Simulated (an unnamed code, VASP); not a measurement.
## Two plane-wave programs on HfTeSe5

```
Hf Te Se
1.0
     4.79000    0.00000    0.00000
    -2.39500    4.14826    0.00000
     0.00000    0.00000    9.07651
Hf Te Se
1 1 5
Direct
  0.00000 0.00000 0.00000
  0.33333 0.66667 0.00000
  0.66667 0.33333 0.77787
  0.66667 0.33333 0.22213
  0.00000 0.00000 0.69936
  0.00000 0.00000 0.30064
  0.33333 0.66667 0.50000
```

Alike in both runs: functional PBE; k mesh 3 × 3 × 1; occupations gaussian, width 0.15 eV; no spin polarisation.

The unnamed code relaxed the structure, and its values are those at the end. VASP's run is a single point on that final structure, the one shown.

```csv
,VASP,unnamed code
version,VASP 6.6.1,unnamed code
potentials or method,"VASP PAW PBE potentials, release 64 (Hf_pv, Te, Se)","scalar-relativistic, plane waves, PAW"
plane-wave cutoff (eV),500,420
valence electrons in the cell,46,122
```

```csv
,VASP,unnamed code,unnamed code less VASP
gap on the k mesh at the Fermi level (eV),none,none,-
pressure (GPa),-0.1,0.0,+0.14
rms of the force components (eV/Å),0.020,0.022,+0.0022
```

A gap of «none» marks a metal or a gap that the smearing closes. VASP's potentials hold 46 valence electrons a cell and the unnamed code's 122, so a difference there can come from the potentials and not from the codes.

The k mesh is coarse, so the values compare programs but aren't converged. Neither program's run includes spin-orbit coupling.

How long it took:

- unnamed code: 82 s of wall time on 1 thread of an Intel Xeon Platinum 8259CL (Skylake/Cascade Lake), started by `dft run input.yaml --threads 1 --pin off --max-ram 2560MiB --backend cpu --events-out ev --progress --plain --runs-dir out`.

Each run was timed once on a host shared with other jobs, which can slow it. The unnamed code's time covers its whole relaxation, of 12 steps. The unnamed code was a development build. These times show the scale of the cost.
